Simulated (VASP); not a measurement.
CsLuS2, 8 atoms in the cell. It takes space group P6_3/mmc (No. 194, hexagonal). Conventional cell: a = 4.026 Å, b = 4.026 Å, c = 16.048 Å, α = 90.00°, β = 90.00°, γ = 120.00°. Cs (site symmetry -6m2) has 6 S at 3.47 Å and 6 Cs at 4.03 Å and 6 Lu at 4.64 Å within 4.7 Å. Within 3.6 Å of Lu (site symmetry -3m) lie 6 S at 2.73 Å. S (site symmetry 3m) has 3 Lu at 2.73 Å and 3 Cs at 3.47 Å and 3 S at 3.70 Å within 3.7 Å. 

| Item | Value |
| --- | --- |
| Program | VASP 6.6.1 |
| Task | single point |
| Functional | PBE |
| Potentials or basis | VASP PAW PBE potentials, release 64 (Cs_sv, Lu, S) |
| Cutoff | 520 eV |
| k mesh | 9 × 9 × 2 |
| Occupations | gaussian, width 0.02 eV |
| Spin | no spin polarisation |
| Dipole correction | no |
| Further INCAR settings | ALGO = Fast; EDIFF = 1e-07; NBANDS = 56 |

Potentials or basis: VASP PAW PBE potentials, release 64 (Cs_sv, Lu, S).

Run with:

```sh
$ cat potpaw_PBE.64/Cs_sv/POTCAR potpaw_PBE.64/Lu/POTCAR potpaw_PBE.64/S/POTCAR > POTCAR
$ mpirun -np 1 vasp_std > vasp.out
```

Hardware: 1 thread of Intel(R) Xeon(R) Platinum 8488C (Sapphire Rapids), on a shared host.

Question: Estimate the wall time of this run.

Answer: It took 24 min on 1 thread of Intel(R) Xeon(R) Platinum 8488C (Sapphire Rapids), with other jobs on the host, peak memory 0.51 GiB. Counts: scf iterations 65, k points 24.
